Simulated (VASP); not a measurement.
The system is NiO2.

```
CELL_PARAMETERS angstrom
2.79878 0.00000 0.00000
-1.39939 2.42382 0.00000
0.00000 0.00000 4.61827
ATOMIC_POSITIONS crystal
Ni 0.00000 0.00000 0.50000
O 0.66667 0.33333 0.70604
O 0.33333 0.66667 0.29396
```

| Quantity | Value |
| --- | --- |
| Program | VASP 6.6.1 |
| Task | relaxation of cell and atoms |
| Functional | r2SCAN |
| Potentials or basis | VASP PAW PBE potentials, release 64 (Ni_sv_GW, O) |
| Cutoff | 770 eV |
| k mesh | 12 × 12 × 6 |
| Occupations | gaussian, width 0.02 eV |
| Spin | no spin polarisation |

At the start: pressure -4.9 GPa; volume 10.44 Å³/atom.

**Question.** How do energy, volume and symmetry change on relaxing?

**Answer.** Over 12 steps the energy falls by 4.0 meV/atom and the volume is 10.13 Å³/atom (-3.0 %); space group P-3m1 (No. 164, to 0.1 Å) before and after.

The path:
| step | energy change (eV) | largest force (eV/Å) | pressure (GPa) | volume (Å³) |
| --- | --- | --- | --- | --- |
| 1 | 0.0000 | 0.3763 | -4.88 | 31.33 |
| 2 | 0.0175 | 0.6787 | 8.44 | 29.91 |
| 3 | -0.0117 | 0.0142 | -0.03 | 30.76 |
| 4 | -0.0117 | 0.0056 | -0.19 | 30.77 |
| 5 | -0.0117 | 0.0054 | -0.13 | 30.75 |
| 6 | -0.0118 | 0.0039 | -0.09 | 30.69 |
| 7 | -0.0120 | 0.0013 | -0.03 | 30.58 |
| 8 | -0.0121 | 0.0033 | 0.12 | 30.34 |
| 9 | -0.0121 | 0.0020 | 0.05 | 30.41 |
| 10 | -0.0121 | 0.0023 | 0.06 | 30.39 |
| 11 | -0.0120 | 0.0194 | -0.47 | 30.44 |
| 12 | -0.0121 | 0.0045 | 0.00 | 30.40 |

Final structure:
```yaml
crystal:
  lattice:
    - [2.78099, 0.00000, 0.00000]
    - [-1.39049, 2.40841, 0.00000]
    - [0.00000, 0.00000, 4.53861]
  atoms:
    - { symbol: Ni, position: [0.00000, 0.00000, 0.50000] }
    - { symbol: O, position: [0.66667, 0.33333, 0.70710] }
    - { symbol: O, position: [0.33333, 0.66667, 0.29290] }
```

Caveat: the PAW data sets were made with another functional, which shifts forces and pressure a little; the run has no spin polarisation.

The r2SCAN cell relaxation behind this (3 atoms in its input) took 2.1 h (wall time) on one MPI rank of AMD EPYC 7R13 (Zen 3). Launch command: `mpirun -np 1 vasp_std > vasp.out`. The host was shared with other jobs.
